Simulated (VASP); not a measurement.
## ZrB2: single point with r2SCAN

ZrB2:

```
CELL_PARAMETERS angstrom
3.20839 0.00000 0.00000
-1.60420 2.77855 0.00000
0.00000 0.00000 3.59854
ATOMIC_POSITIONS crystal
Zr 0.00000 0.00000 0.00000
B 0.33333 0.66667 0.50000
B 0.66667 0.33333 0.50000
```

| Item | Value |
| --- | --- |
| Program | VASP 6.6.1 |
| Task | single point |
| Functional | r2SCAN |
| Potentials or basis | VASP PAW PBE potentials, release 64 (Zr_sv, B) |
| Cutoff | 520 eV |
| k mesh | 8 × 8 × 8 |
| Occupations | gaussian, width 0.05 eV |
| Spin | no spin polarisation |
| Dipole correction | no |
| Further INCAR settings | ALGO = Normal; EDIFF = 1e-07; NBANDS = 16 |

The pressure is -8.7 GPa. The band gap on the k mesh is zero (bands 9 and 10 overlap by 0.67 eV).

Levels at points of the mesh, in eV from the Fermi level:
```
           k point  band 7  band 8  band 9  band 10  band 11  band 12
(0.00, 0.00, 0.00)   -2.63   -2.63   -2.57     3.46     3.46     4.20
(0.50, 0.00, 0.00)   -3.99   -3.21   -2.63     2.22     2.35     4.95
(0.00, 0.00, 0.50)   -0.98   -0.98    0.44     0.44     0.86     0.86
(0.50, 0.00, 0.50)   -4.69   -4.21   -2.32     3.72     4.04     5.29
```

Run time: 40 s on 1 thread of Intel(R) Xeon(R) 6975P-C (Granite Rapids), with other jobs on the host, peak memory 0.16 GiB.

Caveat: the cell stands under tension; the PAW data sets were made with another functional, which shifts forces and pressure a little.
